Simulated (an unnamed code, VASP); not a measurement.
**ZnO in VASP and in the unnamed code**

```xyz
4
Lattice="3.2719 0.0000 0.0000 -1.6359 2.8335 0.0000 0.0000 0.0000 17.5000" Properties=species:S:1:pos:R:3 pbc="T T T"
Zn    0.0000    1.8890    4.5000
Zn    0.0000    1.8890    8.5200
O     1.6359    0.9445    4.5000
O     1.6359    0.9445    8.5200
```

Alike in both runs: task single point; functional PBE; dispersion D3(BJ); k mesh 9 × 9 × 1; occupations gaussian, width 0.05 eV; no spin polarisation.

|  | VASP | unnamed code |
| --- | --- | --- |
| version | VASP 6.6.1 | unnamed code |
| potentials or method | VASP PAW PBE potentials, release 64 (Zn, O), cutoff 520 eV | scalar-relativistic, plane waves, PAW |
| valence electrons in the cell | 36 | 36 |

VASP gave:

| Item | Value |
| --- | --- |
| gap on the k mesh at the Fermi level (eV) | 1.31 |
| least direct gap on the mesh (eV) | 1.31 |
| rms of the force components (eV/Å) | 0.026 |

Estimate the unnamed code's values.

gap on the k mesh at the Fermi level (eV): 1.30; least direct gap on the mesh (eV): 1.30; rms of the force components (eV/Å): 0.026.

Cost of the runs:

- unnamed code: 4.3 s of wall time on 1 thread of an AMD EPYC 7R43 (Zen 3), started by `dft run input.yaml --threads 1 --pin off --max-ram 3072MiB --backend cpu --events-out ev --progress --plain --runs-dir out`.

Each time is that of a single run on a shared host, so it is rough. A time includes anything else that the run computed. The unnamed code was a development build. These times show the scale of the cost.
